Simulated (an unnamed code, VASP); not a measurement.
# Ni: VASP beside the unnamed code

```xyz
3
Lattice="3.8836 0.0000 0.0000 -1.9418 3.3633 0.0000 0.0000 0.0000 2.3488" Properties=species:S:1:pos:R:3 pbc="T T T"
Ni    1.9418    3.3633    2.3488
Ni    0.0000    2.2422    1.1744
Ni    1.9418    1.1211    1.1744
```

Alike in both runs: functional LDA; k mesh 9 × 9 × 13; occupations fermi-dirac, width 0.05 eV; collinear spin.

The unnamed code relaxed the structure, and its values are those at the end. VASP's run is a single point on that final structure, the one shown.

```csv
,VASP,unnamed code
version,VASP 6.6.1,unnamed code
potentials or method,"VASP PAW LDA potentials, release 64 (Ni_sv_GW)","plane waves (420 eV) with PAW, scalar-relativistic"
plane-wave cutoff (eV),690,420
valence electrons in the cell,54,54
```

VASP gave:

| Quantity | Value |
| --- | --- |
| pressure (GPa) | -0.6 |
| net moment per atom (μB) | 0.56 |
| size of the moment on the site where the two differ most (μB) | 0.59 |

Question: Which values does the unnamed code return?

Answer: Pressure (GPa): 0.0; net moment per atom (μB): 0.58; size of the moment on the site where the two differ most (μB): 0.62.

The unnamed code warns that its potentials were made for another functional, while VASP's fit it. LDA's correlation is that of Perdew and Zunger in VASP and of Perdew and Wang (1992) in the unnamed code. Site moments also hang on the region over which each program counts them.
